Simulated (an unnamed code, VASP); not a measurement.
Al2O3: VASP beside the unnamed code

Contents of INCAR:

```
SYSTEM = Al2O3
PREC = Accurate ; ENCUT = 600
EDIFF = 1E-6 ; ISMEAR = 0
SIGMA = 0.05 ; LREAL = .False.
LASPH = .True. ; NELM = 120
ALGO = Normal ; ISIF = 2
LWAVE = .False. ; LCHARG = .False.
GGA = PS ; NBANDS = 20
GGA_COMPAT = .False.
```

File KPOINTS:

```
Automatic mesh
0
Gamma
  9 9 9
  0 0 0
```

File POSCAR:

```
Al2O3
1.0
    1.5503745204      0.8951091467      5.4613492854
   -1.5503745204      0.8951091467      5.4613492854
    0.0000000000     -1.7902182934      5.4613492854
Al O
2 3
Direct
    0.8130995271      0.8130995271      0.8130995271
    0.3067220637      0.3067220637      0.3067220637
    0.9717869623      0.9717869623      0.9717869623
    0.4178883852      0.4178883852      0.4178883852
    0.1935353343      0.1935353343      0.1935353343
```

Input for the unnamed code:

```yaml
crystal:
  lattice:
    - [1.5503745204, 0.8951091467, 5.4613492854]
    - [-1.5503745204, 0.8951091467, 5.4613492854]
    - [0.0, -1.7902182934, 5.4613492854]
  atoms:
    - { symbol: Al, position: [0.8130995271, 0.8130995271, 0.8130995271] }
    - { symbol: Al, position: [0.3067220637, 0.3067220637, 0.3067220637] }
    - { symbol: O, position: [0.9717869623, 0.9717869623, 0.9717869623] }
    - { symbol: O, position: [0.4178883852, 0.4178883852, 0.4178883852] }
    - { symbol: O, position: [0.1935353343, 0.1935353343, 0.1935353343] }
basis:
  ecutwfc: 520.0
kpoints:
  mp_grid: { grid: [9, 9, 9] }
hamiltonian:
  xc: pbesol
  pseudopotentials: { kind: paw, paw: { folder: soft_1 } }
scf:
  occupations: { method: gaussian, width: 0.05 }
output:
  forces: true
  stress: true
  eigenvalues: true
```

Alike in both runs: task single point; functional PBEsol; k mesh 9 × 9 × 9; occupations gaussian, width 0.05 eV; no spin polarisation.

```csv
,VASP,unnamed code
version,VASP 6.6.1,unnamed code
potentials or method,"VASP PAW PBE potentials, release 64 (Al, O), cutoff 600 eV","scalar-relativistic, plane waves, PAW"
valence electrons in the cell,24,24
```

```csv
,VASP,unnamed code,unnamed code less VASP
gap on the k mesh at the Fermi level (eV),3.84,3.84,-0.001
least direct gap on the mesh (eV),3.84,3.84,-0.001
pressure (GPa),-0.4,-0.3,+0.07
"traceless stress, the component that is largest in VASP (GPa)",15.46,15.33,-0.130
rms of the force components (eV/Å),0.521,0.517,-0.0039
```

VASP's potentials were made for PBE, not for PBEsol, and the unnamed code warns of the same on its side. Atom by atom the forces differ by 0.007 eV/Å (rms over components). The functional is the same, so the differences come from potentials, cutoffs and numerics.

Cost of the runs:

- unnamed code: 3.6 s of wall time on 1 thread of an Intel Xeon 6975P-C (Granite Rapids), started by `dft run input.yaml --threads 1 --pin off --max-ram 2048MiB --backend cpu --events-out ev --progress --plain --runs-dir out`.

Each run was timed once on a host shared with other jobs, which can slow it. A time includes anything else that the run computed. The unnamed code was a development build.
